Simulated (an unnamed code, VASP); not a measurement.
**One calculation of K2S, two programs**

```
CELL_PARAMETERS angstrom
0.00000 3.70276 3.70276
3.70276 0.00000 3.70276
3.70276 3.70276 0.00000
ATOMIC_POSITIONS crystal
S 0.00000 0.00000 0.00000
K 0.25000 0.25000 0.25000
K 0.75000 0.75000 0.75000
```

Alike in both runs: task single point; functional HSE06; k mesh 4 × 4 × 4; no spin polarisation.

|  | VASP | unnamed code |
| --- | --- | --- |
| version | VASP 6.6.1 | unnamed code |
| potentials or method | VASP PAW PBE potentials, release 64 (S, K_sv) | plane waves, PAW |
| plane-wave cutoff (eV) | 400 | 420 |
| occupations | gaussian, width 0.01 eV | fixed |
| valence electrons in the cell | 24 | 24 |

```csv
,VASP,unnamed code,unnamed code less VASP
gap on the k mesh at the Fermi level (eV),3.31,3.31,+0.004
pressure (GPa),0.2,0.1,-0.07
```

The unnamed code's warnings: stress exchange threshold loose, stress scf threshold loose.

Cost of the runs:

- unnamed code: 13 s of wall time on 4 threads of an AMD EPYC 7R43 (Zen 3), started by `dft run input.yaml --threads 4 --pin off --max-ram 3686MiB --backend cpu --events-out ev --progress --plain --runs-dir out`.

Each time is that of a single run on a host shared with other jobs, which can slow it. A time includes anything else that the run computed. The unnamed code was a development build. These times show the scale of the cost.
